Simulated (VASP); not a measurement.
A run of VASP 6.6.1:

File INCAR:

```
ALGO = Normal ; EDIFF = 1E-6
ENCUT = 400 ; GGA = PE
GGA_COMPAT = F ; ISIF = 2
ISMEAR = 0 ; LASPH = T
LCHARG = F ; LREAL = F
LWAVE = F ; NBANDS = 140
NELM = 120 ; NELMDL = -8
PREC = Accurate ; SIGMA = 0.05
```

KPOINTS

```
k-points
0
Gamma
  1 1 1
```

POSCAR

```
W9Se19
1.0
    9.9600000000      0.0000000000      0.0000000000
   -4.9800000000      8.6256130000      0.0000000000
    0.0000000000      0.0000000000     16.1500000000
W Se
9 19
Direct
    0.0024426675     -0.0065843436      0.1577554799
    0.0019570956      0.3261987293      0.1573429102
    0.0025933410      0.6591471238      0.1583723839
    0.3359497230     -0.0057483451      0.1570115789
    0.3349908631      0.3269965856      0.1569730650
    0.3339560006      0.6590565795      0.1584075542
    0.6684325852     -0.0064583236      0.1577690402
    0.6693759216      0.3268687107      0.1570009907
    0.6676743251      0.6577968430      0.1582397523
    0.2247872622      0.1050094643      0.2605046440
    0.2241642357      0.1049160216      0.0540934985
    0.2196297650      0.4389430641      0.2632763467
    0.2237691425      0.4384127830      0.0542504644
    0.2242637094      0.7711099489      0.2614822291
    0.2238699707      0.7702584153      0.0546850774
    0.5577239968      0.1050489977      0.2605609288
    0.5582756255      0.1049526567      0.0540567802
    0.5567373371      0.4359670437      0.2609495356
    0.5570474852      0.4365614363      0.0542825387
    0.5574535871      0.7707834794      0.2613688545
    0.5570081292      0.7698568206      0.0553515789
    0.8907428873      0.1040142886      0.2610260062
    0.8902582724      0.1030763843      0.0544400619
    0.8966399724      0.4388106677      0.2630011146
    0.8920878331      0.4383515699      0.0542426625
    0.8908041488      0.7706944422      0.2613837152
    0.8903222674      0.7697861010      0.0552938080
    0.0944013284      0.5119357894      0.4022017957
```

Potentials or basis: VASP PAW PBE potentials, release 64 (W_sv, Se).

Command:

```console
$ cat potpaw_PBE.64/W_sv/POTCAR potpaw_PBE.64/Se/POTCAR > POTCAR
$ mpirun -np 1 vasp_gam > vasp.out
```

Hardware: 1 thread of Intel(R) Xeon(R) 6975P-C (Granite Rapids), on a shared host.

Estimate the wall time of this run.

Wall time 6.3 min on 1 thread of Intel(R) Xeon(R) 6975P-C (Granite Rapids), on a shared host, peak memory 0.97 GiB. Counts: scf iterations 36, k points 1.
